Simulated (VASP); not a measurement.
Runs of VASP 6.6.1 on Ti. The structure is that of space group P6_3/mmc (No. 194), or close to it. The cells are those of the table. 

| cell | gap on the mesh (eV) | pressure (GPa) |
| --- | --- | --- |
| a = 3.045, b = 3.045, c = 4.831 Å, angles 90.0, 90.0, 120.0°, 2 atoms | none | (a) |
| a = 3.022, b = 3.022, c = 4.794 Å, angles 90.0, 90.0, 120.0°, 2 atoms | none | -8.2 |
| a = 2.950, b = 2.950, c = 4.680 Å, angles 90.0, 90.0, 120.0°, 2 atoms | none | -1.6 |
| a = 2.974, b = 2.974, c = 4.719 Å, angles 90.0, 90.0, 120.0°, 2 atoms | none | -4.1 |
| a = 2.848, b = 2.848, c = 4.518 Å, angles 90.0, 90.0, 120.0°, 2 atoms | none | 11.7 |
| a = 2.998, b = 2.998, c = 4.757 Å, angles 90.0, 90.0, 120.0°, 2 atoms | none | (b) |

Alike in all rows: task single point; level PBE; potentials or basis VASP PAW PBE potentials, release 64 (Ti_sv); no spin polarisation; k mesh 11 × 11 × 6; cutoff (eV) 500; smearing fermi-dirac 0.1 eV.

Q: Fill in the values left out.

A: (a) -10.0; (b) -6.3.

Caveats: the cell stands under tension (at least some runs); the cell stands under pressure (at least some runs).

A gap of «none» marks levels without a gap at the run's occupations.

Run times: 6 timed runs behind this (PBE single point; inputs of 2 atoms) took 14 to 58 s of wall time each (median 28 s), on one MPI rank of Intel Xeon 8481C. Launch command: `mpirun -np 1 vasp_std > vasp.out`. The hosts were shared, so the times are rough.
